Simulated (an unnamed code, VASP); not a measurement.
# Two plane-wave programs on Na

POSCAR

```
Na
1.0
    3.6492042627      0.0000000000      0.0000000000
   -1.8246021313      3.1603035951      0.0000000000
    0.0000000000      0.0000000000      6.5577161651
Na
2
Direct
    0.3333333333      0.6666666667      0.2500000000
    0.6666666667      0.3333333333      0.7500000000
```

Contents of INCAR.step1:

```
  ALGO = Normal
  EDIFF = 1E-4
  ENCUT = 520
  GGA = PE
  ISMEAR = 0
  LASPH = T
  LCHARG = F
  LREAL = F
  LWAVE = T
  NBANDS = 14
  NELM = 80
  PREC = Accurate
  SIGMA = 0.15
```

File INCAR.step2:

```
  ALGO = Normal
  EDIFF = 1E-6
  ENCUT = 520
  ISIF = 2
  ISMEAR = 0
  ISTART = 1
  LASPH = T
  LCHARG = F
  LMIXTAU = T
  LREAL = F
  LWAVE = F
  METAGGA = R2SCAN
  NBANDS = 14
  NELM = 80
  PREC = Accurate
  SIGMA = 0.15
```

Contents of KPOINTS:

```
k-points
0
Gamma
  18 18 10
```

Input for the unnamed code:

```yaml
crystal:
  lattice:
    - [3.6492042627, 0.0, 0.0]
    - [-1.8246021313, 3.1603035951, 0.0]
    - [0.0, 0.0, 6.5577161651]
  atoms:
    - { symbol: Na, position: [0.3333333333, 0.6666666667, 0.25] }
    - { symbol: Na, position: [0.6666666667, 0.3333333333, 0.75] }
basis:
  ecutwfc: 500
kpoints:
  mp_grid: { grid: [18, 18, 10] }
hamiltonian:
  xc: r2scan
scf:
  occupations: { method: gaussian, width: 0.15 }
output:
  forces: true
  stress: true
  eigenvalues: true
```

Alike in both runs: task single point; functional r2SCAN; k mesh 18 × 18 × 10; occupations gaussian, width 0.15 eV; no spin polarisation.

|  | VASP | unnamed code |
| --- | --- | --- |
| version | VASP 6.6.1 | unnamed code |
| potentials or method | VASP PAW PBE potentials, release 64 (Na_pv) | scalar-relativistic, plane waves, PAW |
| plane-wave cutoff (eV) | 520 | 500 |
| valence electrons in the cell | 14 | 18 |

The unnamed code gave:

| Item | Value |
| --- | --- |
| gap on the k mesh at the Fermi level (eV) | none |
| pressure (GPa) | 0.0 |
| traceless stress, the component that is largest in VASP (GPa) | -0.90 |

**Question.** Which values does VASP return?

**Answer.** gap on the k mesh at the Fermi level (eV): none; pressure (GPa): 0.0; traceless stress, the component that is largest in VASP (GPa): -0.84.

VASP's potentials were made for PBE, not for r2SCAN. A gap of «none» marks a metal or a gap that the smearing closes. VASP's potentials hold 14 valence electrons a cell and the unnamed code's 18, so a difference there can come from the potentials and not from the codes.

Time and hardware:

|  | unnamed code | VASP |
| --- | --- | --- |
| wall time | 18 s | not given |
| run on | 1 thread | 1 core |
| processor | Arm Neoverse V2 | Intel Xeon Platinum 8488C (Sapphire Rapids) |
| launch command | `dft run input.yaml --threads 1 --pin off --max-ram 2560MiB --backend cpu --events-out ev --progress --plain --runs-dir out` | `mpirun -np 1 vasp_std > vasp.out` |

Each run was timed once on a host shared with other jobs, which can slow it. A run may also have computed things that aren't shown. The unnamed code was a development build. These times show the scale of the cost.
